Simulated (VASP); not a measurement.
Here is a VASP 6.6.1 calculation.

Contents of INCAR:

```
PREC = Accurate
ENCUT = 520
EDIFF = 1E-6
ISMEAR = 0
SIGMA = 0.05
LREAL = F
LASPH = T
NELM = 60
ALGO = Normal
ISIF = 2
LWAVE = F
LCHARG = T
GGA = PE
LELF = T
LVHAR = T
NBANDS = 15
```

Contents of KPOINTS:

```
Automatic mesh
0
Gamma
  8 8 8
```

Contents of POSCAR:

```
KF
1.0
    0.0000000000      2.7105354767      2.8121805571
    2.7579698475      0.0000000000      2.8121805571
    2.7579698475      2.7105354767      0.0000000000
K F
1 1
Direct
    0.0000000000      0.0000000000      0.0000000000
    0.5000000000      0.5000000000      0.5000000000
```

Potentials or basis: VASP PAW PBE potentials, release 64 (K_sv, F).

Launch:

```bash
$ cat potpaw_PBE.64/K_sv/POTCAR potpaw_PBE.64/F/POTCAR > POTCAR
$ mpirun -np 1 vasp_std > vasp.out
```

(1) Estimate the pressure.

(2) What does it give for the band gap on the k mesh?

Answers

(1) -1.3 GPa.

(2) 5.66 eV.

Caveat: the cell differs from its parent crystal (normal strain along x +0.0175, normal strain along z +0.0375).

Cost: a run of the PBE single point behind this (2 atoms in its input) took 28 s on one MPI rank of Intel Xeon 6975P-C (Granite Rapids). The host was shared, so the time is rough.
